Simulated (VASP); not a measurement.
**Mo4SeS8: single point with PBE+D3(BJ)**

System: Mo4SeS8, a slab with vacuum.

```
CELL_PARAMETERS angstrom
6.30807 0.00000 0.00000
-3.15404 5.46295 0.00000
0.00000 0.00000 20.13491
ATOMIC_POSITIONS crystal
Mo 0.00000 0.00000 0.27651
Mo 0.00000 0.50000 0.27651
Mo 0.50000 0.00000 0.27651
Mo 0.50000 0.50000 0.27651
S 0.16667 0.33333 0.35436
S 0.16667 0.83333 0.35436
S 0.66667 0.33333 0.35436
S 0.66667 0.83333 0.35436
S 0.16667 0.33333 0.19866
S 0.16667 0.83333 0.19866
S 0.66667 0.33333 0.19866
S 0.66667 0.83333 0.19866
Se 0.16667 0.33333 0.45518
```

- Program: VASP 6.6.1
- Task: single point
- Functional: PBE
- Dispersion: D3(BJ)
- Potentials or basis: VASP PAW PBE potentials, release 64 (Mo_sv, S, Se)
- Cutoff: 400 eV
- k mesh: 6 × 6 × 1
- Occupations: gaussian, width 0.05 eV
- Spin: collinear spin
- Starting moments: [0.0, 0.0, 0.0, 0.0, 0.0, 0.0, 0.0, 0.0, 0.0, 0.0, 0.0, 0.0, 2.0] μB

```yaml
Largest_force: 1.489 eV/Å
Band_gap_on_the_k_mesh: 1.34 eV
Net_moment: 0.00 μB per cell
Valence_electrons_inside_the_program's_atomic_spheres: Mo 12.49, 12.47 (each value once); S 3.69, 3.70, 3.71 (each value once); Se 3.84
Dispersion_energy_per_atom: -0.326 eV
```

Forces in eV/Å, atoms in the order of the input:
```
Mo   0.000 -0.443 -0.059
Mo  -0.383  0.221 -0.059
Mo   0.000  0.000  0.036
Mo   0.383  0.221 -0.059
S    0.000  0.000 -1.489
S   -0.027 -0.015  0.050
S    0.000  0.031  0.050
S    0.027 -0.015  0.050
S    0.000  0.000  0.165
S    0.058  0.034 -0.031
S    0.000 -0.067 -0.031
S   -0.058  0.034 -0.031
Se   0.000  0.000  1.408
```

Levels at points of the mesh, in eV from the valence-band top:
Spin up:
```csv
k point,band 51,band 52,band 53,band 54,band 55,band 56,band 57,band 58,band 59,band 60
"(0.00, 0.00, 0.00)",-0.90,-0.90,-0.38,-0.09,-0.09,2.12,2.12,2.13,2.54,2.54
"(0.50, 0.00, 0.00)",-1.01,-0.92,-0.82,-0.21,-0.14,1.42,1.98,2.06,2.14,2.15
```
Spin down:
| k point | band 53 | band 54 | band 55 | band 56 | band 57 | band 58 |
| --- | --- | --- | --- | --- | --- | --- |
| (0.00, 0.00, 0.00) | -0.38 | -0.09 | -0.09 | 2.12 | 2.12 | 2.13 |
| (0.50, 0.00, 0.00) | -0.82 | -0.21 | -0.14 | 1.42 | 1.98 | 2.06 |

Run time: 23 min on 1 thread of Intel Xeon 8259CL, with other jobs on the host, peak memory 0.93 GiB.
